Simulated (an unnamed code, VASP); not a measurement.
Two plane-wave programs on SiC

```
CELL_PARAMETERS angstrom
0.00000 2.18000 2.18000
2.18000 0.00000 2.18000
2.18000 2.18000 0.00000
ATOMIC_POSITIONS crystal
Si 0.00000 0.00000 0.00000
C 0.25000 0.25000 0.25000
```

Alike in both runs: task relaxation of cell and atoms; functional r2SCAN; k mesh 10 × 10 × 10; no spin polarisation.

|  | VASP | unnamed code |
| --- | --- | --- |
| version | VASP 6.6.1 | unnamed code |
| potentials or method | VASP PAW PBE potentials, release 64 (Si, C) | scalar-relativistic, plane waves, PAW |
| plane-wave cutoff (eV) | 660 | 560 |
| occupations | gaussian, width 0.01 eV | fixed |
| valence electrons in the cell | 8 | 8 |

|  | VASP | unnamed code | unnamed code less VASP |
| --- | --- | --- | --- |
| gap on the k mesh at the Fermi level, each at its own relaxed structure (eV) | 1.73 | 1.71 | -0.012 |
| relaxed volume (Å³/atom) | 10.32 | 10.33 | +0.018 |
| relaxed length of the cell vector where the two differ most in proportion (Å) | 3.079 | 3.080 | +0.0018 |

VASP's potentials were made for PBE, not for r2SCAN.

Run times:

|  | VASP | unnamed code |
| --- | --- | --- |
| wall time | not given | 5.6 s |
| run on | 1 core | 4 threads |
| processor | Intel Xeon 8259CL | Intel Xeon Platinum 8259CL (Skylake/Cascade Lake) |
| launch command | `mpirun -np 1 vasp_std > vasp.out` | `dft run input.yaml --threads 4 --pin off --max-ram 8192MiB --backend cpu --events-out ev --progress --plain --runs-dir out` |

Each time is that of a single run on a shared host, so it is rough. The unnamed code's time covers its whole relaxation, of 4 steps. The unnamed code was a development build.
